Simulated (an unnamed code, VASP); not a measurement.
Two plane-wave programs on BAs

```
B As
1.0
     0.00000    2.36571    2.36571
     2.36571    0.00000    2.36571
     2.36571    2.36571    0.00000
B As
1 1
Direct
  0.00000 0.00000 0.00000
  0.25000 0.25000 0.25000
```

Alike in both runs: functional LDA; k mesh 10 × 10 × 10; occupations fermi-dirac, width 0.02 eV; no spin polarisation.

The unnamed code relaxed the structure, and its values are those at the end. VASP's run is a single point on that final structure, the one shown.

|  | VASP | unnamed code |
| --- | --- | --- |
| version | VASP 6.6.1 | unnamed code |
| potentials or method | VASP PAW LDA potentials, release 64 (B, As_d), cutoff 600 eV | PAW plane waves |
| valence electrons in the cell | 18 | 18 |

|  | VASP | unnamed code | unnamed code less VASP |
| --- | --- | --- | --- |
| gap on the k mesh at the Fermi level (eV) | 1.10 | 1.10 | +0.004 |
| pressure (GPa) | 1.1 | 0.0 | -1.08 |

LDA's correlation is that of Perdew and Zunger in VASP and of Perdew and Wang (1992) in the unnamed code.

Cost of the runs:

- unnamed code: 4.6 s of wall time on 2 threads of an Arm Neoverse V1, started by `dft run input.yaml --threads 2 --pin off --max-ram 5632MiB --backend cpu --events-out ev --progress --plain --runs-dir out`.

Each time is that of a single run on a shared host, so it is rough. The unnamed code's time covers its whole relaxation, of 4 steps. The unnamed code was a development build.
